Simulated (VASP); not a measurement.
Here is a VASP 6.6.1 calculation.

File INCAR:

```
SYSTEM = TiMo17S35
PREC = Accurate ; ENCUT = 400
EDIFF = 1E-6 ; ISMEAR = -1
SIGMA = 0.01 ; LREAL = Auto
LASPH = .TRUE. ; NELM = 120
ALGO = Normal ; ISIF = 2
LWAVE = .FALSE. ; LCHARG = .FALSE.
GGA = CA ; NELECT = 458.0
NBANDS = 262 ; GGA_COMPAT = .FALSE.
```

KPOINTS

```
Automatic mesh
0
Gamma
  1 1 1
  0.25 0.25 0.25
```

File POSCAR:

```
TiMo17S35
1.0
    9.3669868000      0.0000000800      0.0000000000
   -4.6834934700      8.1120484800      0.0000000000
    0.0000000000      0.0000000000     12.0827026900
Mo S Ti
17 35 1
Direct
    0.2233909400      0.1109698000      0.2495695300
    0.1073833200      0.2185464800      0.7524467700
    0.2234037900      0.4442895900      0.2500729000
    0.1070470900      0.5576745100      0.7522445000
    0.2232397200      0.7771446700      0.2495558800
    0.1117468600      0.8895220200      0.7465589800
    0.5564851900      0.1107324800      0.2502067100
    0.4420738100      0.2220247600      0.7510099000
    0.5565625200      0.4442896100      0.2499495600
    0.5562019100      0.7771010900      0.2504430700
    0.4443937400      0.8880632800      0.7511257600
    0.8901153500      0.1107205000      0.2503066200
    0.7816559200      0.2250200900      0.7507161200
    0.8900636100      0.4439730800      0.2495744300
    0.7773481000      0.5525182700      0.7466792700
    0.8900118700      0.7773678700      0.2503264700
    0.7789799200      0.8953570400      0.7483098400
    0.2211204200      0.1171054300      0.6199090100
    0.1134960300      0.2217376800      0.3803660200
    0.2181657500      0.1094216400      0.8812689900
    0.1129518700      0.2218729800      0.1194250400
    0.1126987000      0.5550009300      0.3803857400
    0.2223153100      0.4466918100      0.8697614300
    0.1129251500      0.5536514500      0.1188433200
    0.2220604100      0.7731428000      0.6194542100
    0.1133711600      0.8880061800      0.3804988200
    0.2188706600      0.7794819700      0.8811012900
    0.1121049800      0.8873048700      0.1196551800
    0.5551946500      0.1129273400      0.6205836300
    0.4459507000      0.2217391600      0.3805416700
    0.5560016500      0.1128363400      0.8797697300
    0.4460901600      0.2213809100      0.1194428900
    0.5500631700      0.4459117300      0.6204087500
    0.4458211300      0.5545154900      0.3809092500
    0.5587249400      0.4464937200      0.8813912100
    0.4456231900      0.5546942800      0.1194687400
    0.5524402500      0.7771514100      0.6208666600
    0.4459362800      0.8878897800      0.3808135000
    0.5604571000      0.7824250700      0.8807890600
    0.4462203300      0.8875566000      0.1194849500
    0.8936663200      0.1190805100      0.6178484900
    0.7795614300      0.2215309100      0.3805172700
    0.8903062400      0.1115790200      0.8822711400
    0.7793799200      0.2210385400      0.1194835100
    0.8928649600      0.4456273500      0.6189936500
    0.7795056500      0.5540324500      0.3806697800
    0.8888121100      0.4494096400      0.8809611400
    0.7792917000      0.5546603800      0.1196797500
    0.8859698900      0.7795015700      0.6188644000
    0.7795409600      0.8878006100      0.3806536900
    0.8870570800      0.7786819800      0.8759088000
    0.7793354900      0.8875846300      0.1199885200
    0.4524594300      0.5588777500      0.7550767400
```

Potentials or basis: VASP PAW LDA potentials, release 64 (Mo_sv, S, Ti_sv).

Launch:

```bash
$ cat potpaw_LDA.64/Mo_sv/POTCAR potpaw_LDA.64/S/POTCAR potpaw_LDA.64/Ti_sv/POTCAR > POTCAR
$ mpirun -np 1 vasp_std > vasp.out
```

Problem. Estimate the largest force.

Solution. 0.503 eV/Å.

Forces on the atoms (eV/Å):
```
Mo   0.169 -0.111  0.046
Mo  -0.190  0.056  0.128
Mo   0.188 -0.087 -0.021
Mo  -0.137  0.004  0.148
Mo   0.187 -0.102  0.021
Mo  -0.246  0.121  0.281
Mo   0.171 -0.098 -0.020
Mo  -0.048  0.159  0.110
Mo   0.149 -0.126  0.024
Mo   0.188 -0.039 -0.062
Mo  -0.375  0.259  0.077
Mo   0.127 -0.070 -0.085
Mo  -0.114  0.132 -0.060
Mo   0.155 -0.106  0.040
Mo  -0.331  0.174  0.169
Mo   0.182 -0.130 -0.009
Mo  -0.267 -0.112 -0.205
S    0.044 -0.063  0.255
S   -0.104 -0.022 -0.401
S    0.144 -0.105 -0.433
S   -0.100  0.049  0.371
S   -0.103  0.039 -0.438
S    0.116 -0.059 -0.452
S   -0.096  0.080  0.406
S    0.038 -0.014  0.340
S   -0.102  0.060 -0.397
S    0.110 -0.043 -0.438
S   -0.096  0.072  0.390
S    0.068 -0.090  0.377
S   -0.070  0.038 -0.392
S    0.069 -0.061 -0.403
S   -0.082  0.075  0.378
S    0.160 -0.183  0.348
S   -0.043  0.053 -0.440
S    0.160 -0.012 -0.453
S   -0.062  0.038  0.405
S    0.132 -0.069  0.396
S   -0.089  0.038 -0.404
S    0.068 -0.078 -0.332
S   -0.077  0.057  0.397
S    0.078 -0.066  0.493
S   -0.067  0.053 -0.381
S    0.057  0.010 -0.401
S   -0.068  0.029  0.420
S    0.072 -0.087  0.282
S   -0.094  0.067 -0.397
S    0.117 -0.045 -0.343
S   -0.087  0.057  0.374
S    0.179 -0.097  0.339
S   -0.102  0.064 -0.336
S    0.198 -0.048 -0.385
S   -0.115  0.061  0.390
Ti  -0.059  0.283  0.281
```

Caveat: the cell carries a net charge on a neutralising background, which shifts energy and pressure.

The LDA single point behind this (53 atoms in its input) took 40 min on one MPI rank of Intel Xeon Platinum 8375C (Ice Lake). The host was shared with other jobs.
